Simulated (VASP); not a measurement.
**WS2: relaxation of cell and atoms with PBE+D3(BJ)**

WS2:

```
W S
1.0
     3.18000    0.00000    0.00000
    -1.59000    2.75396    0.00000
     0.00000    0.00000   12.50000
W S
2 4
Direct
  0.33333 0.66667 0.25000
  0.66667 0.33333 0.75000
  0.33333 0.66667 0.62000
  0.66667 0.33333 0.12000
  0.33333 0.66667 0.88000
  0.66667 0.33333 0.38000
```

* Program: VASP 6.6.1
* Task: relaxation of cell and atoms
* Functional: PBE
* Dispersion: D3(BJ)
* Potentials or basis: VASP PAW PBE potentials, release 64 (W_sv, S)
* Cutoff: 500 eV
* k mesh: 6 × 6 × 2
* Occupations: gaussian, width 0.1 eV
* Spin: no spin polarisation
* Dipole correction: no
* Further INCAR settings: ALGO = Normal; EDIFF = 1e-07; IBRION = 2; EDIFFG = -0.05; NSW = 100; ISIF = 3

| Quantity | Value |
| --- | --- |
| Relaxed volume | 17.55 Å³/atom |
| Relaxed cell | a = 3.156 Å, b = 3.156 Å, c = 12.211 Å, α = 90.00°, β = 90.00°, γ = 120.00° |
| Space group after relaxing (to 0.1 Å) | P6_3/mmc (No. 194) |
| Energy gained by relaxing | 25.2 meV/atom |
| Ionic steps | 8 |
| Pressure after relaxing | -0.3 GPa |
| Band gap on the k mesh | 0.94 eV (least direct gap 1.83 eV) |
| Dispersion energy per atom | -0.432 eV |

Stress tensor (GPa, compression positive):
```
-0.26  0.00  0.00
 0.00 -0.26  0.00
 0.00  0.00 -0.44
```

Step by step:
| step | energy change (eV) | largest force (eV/Å) | pressure (GPa) | volume (Å³) |
| --- | --- | --- | --- | --- |
| 1 | 0.0000 | 1.0438 | -7.54 | 109.47 |
| 2 | 0.6516 | 2.9190 | 23.16 | 96.40 |
| 3 | -0.1488 | 0.0549 | -0.21 | 105.26 |
| 4 | -0.1491 | 0.0095 | 0.13 | 105.10 |
| 5 | -0.1491 | 0.0140 | 0.31 | 105.01 |
| 6 | -0.1508 | 0.0550 | 0.05 | 105.23 |
| 7 | -0.1508 | 0.0558 | 0.04 | 105.23 |
| 8 | -0.1510 | 0.0013 | -0.32 | 105.31 |

Final structure:
```yaml
crystal:
  lattice:
    - [3.15563, 0.00000, 0.00000]
    - [-1.57782, 2.73286, 0.00000]
    - [0.00000, 0.00000, 12.21106]
  atoms:
    - { symbol: W, position: [0.33333, 0.66667, 0.25000] }
    - { symbol: W, position: [0.66667, 0.33333, 0.75000] }
    - { symbol: S, position: [0.33333, 0.66667, 0.62100] }
    - { symbol: S, position: [0.66667, 0.33333, 0.12100] }
    - { symbol: S, position: [0.33333, 0.66667, 0.87900] }
    - { symbol: S, position: [0.66667, 0.33333, 0.37900] }
```

Levels at points of the mesh, in eV from the valence-band top:
```tsv
k point	band 24	band 25	band 26	band 27	band 28	band 29
(0.00, 0.00, 0.00)	-1.45	-1.25	0.00	2.28	2.28	2.30
(0.50, 0.00, 0.00)	-1.76	-1.74	-1.54	2.31	2.36	2.57
(0.00, 0.00, 0.50)	-2.21	-0.31	-0.31	2.27	2.27	2.27
(0.50, 0.00, 0.50)	-1.88	-1.62	-1.62	2.33	2.33	2.76
```

It took 4.1 min on 1 thread of Intel(R) Xeon(R) Processor (Emerald Rapids), with other jobs on the host, peak memory 0.26 GiB.

Caveat: spin-orbit coupling is left out, which moves the levels of the heavy elements. A k mesh can miss the band edges.
